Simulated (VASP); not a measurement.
# AcI2 (Fm-3m) in VASP: further runs

AcI2 is run at these levels: PBE; tasks: single point.

Program: VASP 6.6.1. These are calculated values, not measurements. Logs are shortened: lines on timing, memory, paths and dates and some standing lists are left out, and cuts for length are marked.

### 1 The cell of the first run

It takes space group Fm-3m (No. 225, cubic). The conventional cell has a = 8.282 Å, b = 8.282 Å, c = 8.282 Å, α = 90.00°, β = 90.00°, γ = 90.00°. Ac (site symmetry m-3m) has 8 I at 3.59 Å within 4.7 Å. Within 4.7 Å of I (site symmetry -43m) lie 4 Ac at 3.59 Å and 6 I at 4.14 Å.

### 2 Single point, PBE

Input file INCAR:

```
ALGO = Fast ; EDIFF = 1E-6
ENCUT = 520 ; GGA = PE
ISIF = 2 ; ISMEAR = 0
LASPH = True ; LCHARG = False
LREAL = False ; LWAVE = False
NBANDS = 20 ; NELM = 100
PREC = Accurate ; SIGMA = 0.05
```

Input file KPOINTS:

```
k-points
0
Gamma
  8 8 8
```

Input file POSCAR:

```
AcI2
1.0
    0.0000000000      4.1409377908      4.1409377908
    4.1409377908      0.0000000000      4.1409377908
    4.1409377908      4.1409377908      0.0000000000
Ac I
1 2
Direct
    0.0000000000      0.0000000000      0.0000000000
    0.2500000000      0.2500000000      0.2500000000
    0.7500000000      0.7500000000      0.7500000000
```

Potentials or basis: VASP PAW PBE potentials, release 64 (Ac, I).

Run with:

```console
> cat potpaw_PBE.64/Ac/POTCAR potpaw_PBE.64/I/POTCAR > POTCAR
> mpirun -np 1 vasp_std > vasp.out
```

OUTCAR:

```text
EDIFF = 1E-6
   ENCUT = 520
   GGA = PE
   ISIF = 2
   ISMEAR = 0
   LASPH = True
   LREAL = False
   NELM = 100
   PREC = Accurate

 ion  position               nearest neighbor table
   1  0.000  0.000  0.000-   2 3.59   3 3.59   3 3.59   3 3.59   3 3.59   2 3.59   2 3.59   2 3.59

   2  0.250  0.250  0.250-   1 3.59   1 3.59   1 3.59   1 3.59
   3  0.750  0.750  0.750-   1 3.59   1 3.59   1 3.59   1 3.59

  LATTYP: Found a face centered cubic cell.
 ALAT       =     8.2818755816

  Lattice vectors:

 A1 = (   0.0000000000,   4.1409377908,   4.1409377908)
 A2 = (   4.1409377908,   0.0000000000,   4.1409377908)
 A3 = (   4.1409377908,   4.1409377908,   0.0000000000)

Analysis of symmetry for initial positions (statically):
=====================================================================
 Subroutine PRICEL returns:
 Original cell was already a primitive cell.

 Routine SETGRP: Setting up the symmetry group for a
 face centered cubic supercell.

 Subroutine GETGRP returns: Found 48 space group operations
 (whereof 48 operations were pure point group operations)
 out of a pool of 48 trial point group operations.

The static configuration has the point symmetry O_h .

Analysis of symmetry for dynamics (positions and initial velocities):
=====================================================================
 Subroutine PRICEL returns:
 Original cell was already a primitive cell.

 Routine SETGRP: Setting up the symmetry group for a
 face centered cubic supercell.

 Subroutine GETGRP returns: Found 48 space group operations
 (whereof 48 operations were pure point group operations)
 out of a pool of 48 trial point group operations.

The dynamic configuration has the point symmetry O_h .

 Subroutine INISYM returns: Found 48 space group operations
 (whereof 48 operations are pure point group operations),
 and found     1 'primitive' translations

----------------------------------------------------------------------------------------

                                     Primitive cell

  volume of cell :     142.0124

  direct lattice vectors                    reciprocal lattice vectors
     0.000000000  4.140937791  4.140937791    -0.120745596  0.120745596  0.120745596
     4.140937791  0.000000000  4.140937791     0.120745596 -0.120745596  0.120745596
     4.140937791  4.140937791  0.000000000     0.120745596  0.120745596 -0.120745596

  length of vectors
     5.856170385  5.856170385  5.856170385     0.209137506  0.209137506  0.209137506

  position of ions in fractional coordinates (direct lattice)
     0.000000000  0.000000000  0.000000000
     0.250000000  0.250000000  0.250000000
     0.750000000  0.750000000  0.750000000

  ion indices of the primitive-cell ions
   primitive index   ion index
                 1           1
                 2           2
                 3           3

----------------------------------------------------------------------------------------

 KPOINTS: k-points

Automatic generation of k-mesh.
 Grid dimensions read from file:
 generate k-points for:    8    8    8

 Generating k-lattice:

  Cartesian coordinates                     Fractional coordinates (reciprocal lattice)
    -0.015093199  0.015093199  0.015093199     0.125000000  0.000000000  0.000000000
     0.015093199 -0.015093199  0.015093199     0.000000000  0.125000000  0.000000000
     0.015093199  0.015093199 -0.015093199     0.000000000  0.000000000  0.125000000

  Length of vectors
     0.026142188  0.026142188  0.026142188

  Shift w.r.t. Gamma in fractional coordinates (k-lattice)
     0.000000000  0.000000000  0.000000000

 Subroutine IBZKPT returns following result:
 ===========================================

 Found     29 irreducible k-points:

 Following reciprocal coordinates:
            Coordinates               Weight
  0.000000  0.000000  0.000000      1.000000
  0.125000  0.000000  0.000000      8.000000
  0.250000  0.000000  0.000000      8.000000
  0.375000  0.000000  0.000000      8.000000
  0.500000  0.000000  0.000000      4.000000
  0.125000  0.125000  0.000000      6.000000
[... 16 lines left out ...]
  0.500000  0.250000  0.125000     48.000000
 -0.375000  0.250000  0.125000     24.000000
 [... further k-points ...]
   k-points           NKPTS =     29   k-points in BZ     NKDIM =     29   number of bands    NBANDS=     20
   number of dos      NEDOS =    301   number of ions     NIONS =      3
   total plane-waves  NPLWV = 110592
   dimension x,y,z NGX =    48 NGY =   48 NGZ =   48
   dimension x,y,z NGXF=    96 NGYF=   96 NGZF=   96
   ions per type =               1   2
   NGX,Y,Z   is equivalent  to a cutoff of  13.63, 13.63, 13.63 a.u.
   NGXF,Y,Z  is equivalent  to a cutoff of  27.25, 27.25, 27.25 a.u.
 SYSTEM =  unknown system
   PREC   = accura    normal or accurate (medium, high low for compatibility)
   ISTART =      0    job   : 0-new  1-cont  2-samecut
   ICHARG =      2    charge: 1-file 2-atom 10-const
   ISPIN  =      1    spin polarized calculation?
   LNONCOLLINEAR =      F non collinear calculations
   LSORBIT =      F    spin-orbit coupling
   LASPH  =      T    aspherical Exc in radial PAW
   ENCUT  =  520.0 eV  38.22 Ry    6.18 a.u.  10.89 10.89 10.89*2*pi/ulx,y,z
   NELM   =    100;   NELMIN=  2; NELMDL= -5     # of ELM steps
   EDIFF  = 0.1E-05   stopping-criterion for ELM
   LREAL  =      F    real-space projection
   EDIFFG = 0.1E-04   stopping-criterion for IOM
   NSW    =      0    number of steps for IOM
   IBRION =     -1    ionic relax: 0-MD 1-quasi-New 2-CG
   NFREE  =      0    steps in history (QN), initial steepest desc. (CG)
   ISIF   =      2    stress and relaxation
   ISYM   =      2    0-nonsym 1-usesym 2-fastsym
   POTIM  = 0.5000    time-step for ionic-motion
   TEBEG  =    0.0;   TEEND  =   0.0 temperature during run
   PSTRESS=    0.0 pullay stress
   NELECT =      25.0000    total number of electrons
   NUPDOWN=      -1.0000    fix difference up-down
   EMIN   =  10.00;   EMAX   =-10.00  energy-range for DOS
   EFERMI =   0.00;   METHOD = LEGACY
   ISMEAR =     0;   SIGMA  =   0.05  broadening in eV -4-tet -1-fermi 0-gaus
   EFERMI_NEDOS =   21; number of points for ismear=-14 and -15
   IALGO  =     68    algorithm
   IMIX   =      4    mixing-type and parameters
     AMIX     =   0.40;   BMIX     =  1.00
     AMIX_MAG =   1.60;   BMIX_MAG =  1.00
  volume/ion in A,a.u.               =      47.34       319.45
  Fermi-wavevector in a.u.,A,eV,Ry     =   0.917514  1.733850 11.453824  0.841832
  Thomas-Fermi vector in A             =   2.042492
   LORBIT       =      0    0 simple, 1 ext, 2 COOP (PROOUT), +10 PAW based schemes
   GGA     = PE    functional components
   LHFCALC =     F    Hartree Fock is set to
   AEXX    =    0.0000 exact exchange contribution
   IVDW    =     0    specifies the selected vdW correction
   LEPSILON=     F    determine dielectric tensor
   LRPA    =     F    only Hartree local field effects (RPA)
 non-spin polarized calculation
 RMM-DIIS sequential band-by-band and
 Gauss-broadening in eV      SIGMA  =   0.05
  energy-cutoff  :      520.00
  volume of cell :      142.01
 maximum number of plane-waves:      3860
 NGX is ok and might be reduce to    48
   NGX = 21   NGY = 21   NGZ = 21

 number of electron      25.0000002 magnetization

 Free energy of the ion-electron system (eV)
  ---------------------------------------------------
  ext. energy  EPLUGINS =         0.00000000
  ---------------------------------------------------
  free energy    TOTEN  =       -10.52744838 eV

  energy without entropy =      -10.52250636  energy(sigma->0) =      -10.52497737

 E-fermi :   5.6793     XC(G=0):  -8.0298

 val. band max:        5.6719746039   @ k =  -0.3750   0.3750   0.1250
 cond. band min:       5.7480665381   @ k =   0.2500   0.1250   0.0000
 fundamental gap:      0.0760919342
 Fermi energy:         5.6793485626

 k-point     1 :       0.0000    0.0000    0.0000
  band No.  band energies     occupation
      1     -32.0274      2.00000
      2     -11.6610      2.00000
      3     -11.6610      2.00000
      4     -11.6610      2.00000
      5      -9.3415      2.00000
      6      -8.6510      2.00000
[... 12 lines left out ...]
     19       8.6110      0.00000
     20       8.6351      0.00000

 k-point     2 :       0.1250    0.0000    0.0000
  band No.  band energies     occupation
      1     -32.0274      2.00000
      2     -11.6841      2.00000
      3     -11.6623      2.00000
      4     -11.6623      2.00000
      5      -9.2838      2.00000
      6      -8.6790      2.00000
[... 12 lines left out ...]
     19       8.4995      0.00000
     20       8.5829      0.00000

 k-point     3 :       0.2500    0.0000    0.0000
  band No.  band energies     occupation
      1     -32.0272      2.00000
      2     -11.7359      2.00000
      3     -11.6653      2.00000
      4     -11.6653      2.00000
      5      -9.1520      2.00000
      6      -8.7390      2.00000
[... 12 lines left out ...]
     19       8.3188      0.00000
     20       8.5427      0.00000

 k-point     4 :       0.3750    0.0000    0.0000
  band No.  band energies     occupation
      1     -32.0270      2.00000
      2     -11.7831      2.00000
      3     -11.6683      2.00000
      4     -11.6683      2.00000
      5      -9.0438      2.00000
      6      -8.7739      2.00000
[... 12 lines left out ...]
     19       7.7759      0.00000
     20       8.4811      0.00000

 k-point     5 :       0.5000    0.0000    0.0000
  band No.  band energies     occupation
      1     -32.0270      2.00000
      2     -11.8015      2.00000
      3     -11.6695      2.00000
      4     -11.6695      2.00000
      5      -9.0159      2.00000
      6      -8.7709      2.00000
[... 12 lines left out ...]
     19       8.0829      0.00000
     20       8.2266      0.00000

 k-point     6 :       0.1250    0.1250    0.0000
  band No.  band energies     occupation
      1     -32.0273      2.00000
      2     -11.6892      2.00000
      3     -11.6639      2.00000
      4     -11.6639      2.00000
      5      -9.2639      2.00000
      6      -8.6887      2.00000
[... 12 lines left out ...]
     19       8.4334      0.00000
     20       8.5416      0.00000

 k-point     7 :       0.2500    0.1250    0.0000
  band No.  band energies     occupation
      1     -32.0272      2.00000
      2     -11.7279      2.00000
      3     -11.6688      2.00000
      4     -11.6672      2.00000
      5      -9.1539      2.00000
      6      -8.7398      2.00000
[... 12 lines left out ...]
     19       8.1866      0.00000
     20       8.4273      0.00000
[... 277 lines left out ...]
 k-point    20 :      -0.3750    0.3750    0.0000
  band No.  band energies     occupation
      1     -32.0268      2.00000
      2     -11.7911      2.00000
      3     -11.7226      2.00000
      4     -11.6772      2.00000
      5      -8.8805      2.00000
      6      -8.8229      2.00000
[... 12 lines left out ...]
     19       7.9416      0.00000
     20       8.3440      0.00000

 k-point    21 :       0.5000    0.5000    0.0000
  band No.  band energies     occupation
      1     -32.0268      2.00000
      2     -11.8307      2.00000
      3     -11.6808      2.00000
      4     -11.6808      2.00000
      5      -8.8932      2.00000
      6      -8.8051      2.00000
[... 12 lines left out ...]
     19       8.0569      0.00000
     20       8.1974      0.00000

 k-point    22 :       0.3750    0.2500    0.1250
  band No.  band energies     occupation
      1     -32.0271      2.00000
      2     -11.7561      2.00000
      3     -11.6838      2.00000
      4     -11.6691      2.00000
      5      -9.0446      2.00000
      6      -8.7874      2.00000
[... 12 lines left out ...]
     19       8.1502      0.00000
     20       8.3646      0.00000

 k-point    23 :       0.5000    0.2500    0.1250
  band No.  band energies     occupation
      1     -32.0269      2.00000
      2     -11.7755      2.00000
      3     -11.7044      2.00000
      4     -11.6723      2.00000
      5      -8.9510      2.00000
      6      -8.8165      2.00000
[... 12 lines left out ...]
     19       8.1659      0.00000
     20       8.3020      0.00000

 k-point    24 :      -0.3750    0.2500    0.1250
  band No.  band energies     occupation
      1     -32.0269      2.00000
      2     -11.7811      2.00000
      3     -11.7147      2.00000
      4     -11.6738      2.00000
      5      -8.9309      2.00000
      6      -8.8091      2.00000
[... 12 lines left out ...]
     19       7.9948      0.00000
     20       8.1798      0.00000

 [... further k-points ...]

------------------------ aborting loop because EDIFF is reached ----------------------------------------

  FORCE on cell =-STRESS in cart. coord.  units (eV):
  Direction    XX          YY          ZZ          XY          YZ          ZX
  --------------------------------------------------------------------------------------
  -------------------------------------------------------------------------------------
  Total       -1.9031739     -1.9031739     -1.9031739     -0.0000000     -0.0000000      0.0000000
  in kB      -21.4715279    -21.4715279    -21.4715279     -0.0000000     -0.0000000      0.0000000
  external PRESSURE =     -21.4715279 kB  Pullay stress =       0.0000000 kB

 VOLUME and BASIS-vectors are now :
 -----------------------------------------------------------------------------
  energy-cutoff  :      520.00
  volume of cell :      142.01
      direct lattice vectors                 reciprocal lattice vectors
     0.000000000  4.140937791  4.140937791    -0.120745596  0.120745596  0.120745596
     4.140937791  0.000000000  4.140937791     0.120745596 -0.120745596  0.120745596
     4.140937791  4.140937791  0.000000000     0.120745596  0.120745596 -0.120745596

 POSITION                                       TOTAL-FORCE (eV/Angst)
 -----------------------------------------------------------------------------------
      0.00000      0.00000      0.00000        -0.000000      0.000000      0.000000
      2.07047      2.07047      2.07047        -0.000000     -0.000000     -0.000000
      6.21141      6.21141      6.21141         0.000000      0.000000      0.000000
 -----------------------------------------------------------------------------------
    total drift:                               -0.000000     -0.000000     -0.000000

  FREE ENERGIE OF THE ION-ELECTRON SYSTEM (eV)
  ---------------------------------------------------
  free  energy   TOTEN  =       -10.5274483783 eV

  energy  without entropy=      -10.5225063603  energy(sigma->0) =      -10.52497737
```

It took 2 min on 1 thread of Intel Xeon 6975P-C (Granite Rapids), shared host; peak memory 0.38 GiB.

Results:

| Item | Value |
| --- | --- |
| Free energy | -10.5274 eV |
| Pressure | -2.1 GPa |
| Band gap on the k mesh | zero (an odd number of electrons rules out a gap without spin polarisation) |

Levels at points of the mesh, in eV from the Fermi level:
```csv
k point,band 10,band 11,band 12,band 13,band 14,band 15,band 16,band 17
"(0.00, 0.00, 0.00)",-3.94,-3.94,-3.94,-0.38,-0.20,-0.20,2.33,2.33
"(0.50, 0.00, 0.00)",-4.85,-4.63,-4.63,0.24,0.24,0.90,1.58,2.04
"(0.50, 0.50, 0.00)",-4.09,-4.09,-3.63,-0.63,0.68,0.77,1.49,1.49
```

Caveat: spin-orbit coupling is left out, which moves the levels of the heavy elements; an odd number of electrons without spin polarisation forces a metal; a magnetic or distorted state may lie lower.

(Continued in part 2 of 2.)

The gap in the log of VASP goes by the Fermi energy; the results here count the filled bands.